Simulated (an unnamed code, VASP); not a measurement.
Si5H3C in VASP and in the unnamed code

```
Si C H
1.0
     3.81941    0.00000    0.00000
    -1.90971    3.30771    0.00000
     0.00000    0.00000   31.77375
Si C H
10 2 6
Direct
  0.00000 0.00000 0.29151
  0.66667 0.33333 0.31616
  0.66667 0.33333 0.38966
  0.33333 0.66667 0.41416
  0.33333 0.66667 0.48774
  0.00000 0.00000 0.51226
  0.00000 0.00000 0.58584
  0.66667 0.33333 0.61034
  0.66667 0.33333 0.68384
  0.33333 0.66667 0.70849
  0.33333 0.66667 0.76803
  0.00000 0.00000 0.23197
  0.62542 0.71922 0.78037
  0.28078 0.90620 0.78037
  0.09380 0.37458 0.78037
  0.70791 0.94745 0.21963
  0.05255 0.76047 0.21963
  0.23953 0.29209 0.21963
```

Alike in both runs: functional LDA; k mesh 9 × 9 × 1; occupations gaussian, width 0.03 eV; no spin polarisation.

The unnamed code relaxed the structure, and its values are those at the end. VASP's run is a single point on that final structure, the one shown.

```csv
,VASP,unnamed code
version,VASP 6.6.1,unnamed code
potentials or method,"VASP PAW LDA potentials, release 64 (Si, C, H), cutoff 520 eV","scalar-relativistic, plane waves, PAW"
valence electrons in the cell,54,54
```

|  | VASP | unnamed code | unnamed code less VASP |
| --- | --- | --- | --- |
| gap on the k mesh at the Fermi level (eV) | 0.71 | 0.72 | +0.003 |
| least direct gap on the mesh (eV) | 1.53 | 1.52 | -0.006 |
| rms of the force components (eV/Å) | 0.018 | 0.001 | -0.0179 |

The unnamed code warns that its potentials were made for another functional, while VASP's fit it. LDA's correlation is that of Perdew and Zunger in VASP and of Perdew and Wang (1992) in the unnamed code. The unnamed code's warnings: structure snapped to symmetry, xc potential rough in thin density.

Cost of the runs:

|  | VASP | unnamed code |
| --- | --- | --- |
| wall time | not given | 47 s |
| run on | 1 core | 2 threads |
| processor | Intel Xeon 8259CL | Intel Xeon 6975P-C (Granite Rapids) |
| launch command | `mpirun -np 1 vasp_std > vasp.out` | `dft run input.yaml --threads 2 --pin off --max-ram 5120MiB --backend cpu --events-out ev --progress --plain --runs-dir out` |

Each time is that of a single run on a host shared with other jobs, which can slow it. The unnamed code's time covers its whole relaxation, of 6 steps. The unnamed code was a development build.
